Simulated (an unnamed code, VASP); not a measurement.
One calculation of BaO, two programs

File INCAR:

```
SYSTEM = BaO
PREC = Accurate
ENCUT = 600
EDIFF = 1E-6
ISMEAR = -1
SIGMA = 0.05
LREAL = .FALSE.
LASPH = .TRUE.
NELM = 120
ALGO = Normal
ISIF = 2
LWAVE = .FALSE.
LCHARG = .TRUE.
GGA = CA
LELF = .TRUE.
LVHAR = .TRUE.
NBANDS = 15
GGA_COMPAT = .FALSE.
```

Contents of KPOINTS:

```
regular mesh
0
G
  8 8 8
  0 0 0
```

File POSCAR:

```
BaO
1.0
    0.0000000000      2.7315430680      2.7315430680
    2.7315430680      0.0000000000      2.7315430680
    2.7315430680      2.7315430680      0.0000000000
Ba O
1 1
Direct
    0.0000000000      0.0000000000      0.0000000000
    0.5000000000      0.5000000000      0.5000000000
```

input.yaml

```yaml
crystal:
  lattice:
    - [0.0, 2.731543068, 2.731543068]
    - [2.731543068, 0.0, 2.731543068]
    - [2.731543068, 2.731543068, 0.0]
  atoms:
    - { symbol: Ba, position: [0.0, 0.0, 0.0] }
    - { symbol: O, position: [0.5, 0.5, 0.5] }
hamiltonian:
  xc: lda
  pseudopotentials: { kind: paw }
kpoints:
  mp_grid: { grid: [8, 8, 8] }
scf:
  occupations: { method: fermi_dirac, width: 0.05 }
output:
  forces: true
  stress: true
  eigenvalues: true
```

Alike in both runs: task single point; functional LDA; k mesh 8 × 8 × 8; occupations fermi-dirac, width 0.05 eV; no spin polarisation.

```csv
,VASP,unnamed code
version,VASP 6.6.1,unnamed code
potentials or method,"VASP PAW LDA potentials, release 64 (Ba_sv, O)",unnamed-code PAW
plane-wave cutoff (eV),600,420
valence electrons in the cell,16,16
```

|  | VASP | unnamed code | unnamed code less VASP |
| --- | --- | --- | --- |
| gap on the k mesh at the Fermi level (eV) | 1.67 | 1.75 | +0.084 |
| least direct gap on the mesh (eV) | 1.67 | 1.75 | +0.084 |
| pressure (GPa) | 0.7 | -1.3 | -2.05 |

LDA's correlation is that of Perdew and Zunger in VASP and of Perdew and Wang (1992) in the unnamed code.

Neither program's run includes spin-orbit coupling.

Time and hardware:

- unnamed code: 1.1 s of wall time on 2 threads of an AMD EPYC 7R43 (Zen 3), started by `dft run input.yaml --threads 2 --pin off --max-ram 5632MiB --backend cpu --events-out ev --progress --plain --runs-dir out`.

Each run was timed once on a host shared with other jobs, which can slow it. A run may also have computed things that aren't shown. The unnamed code was a development build.
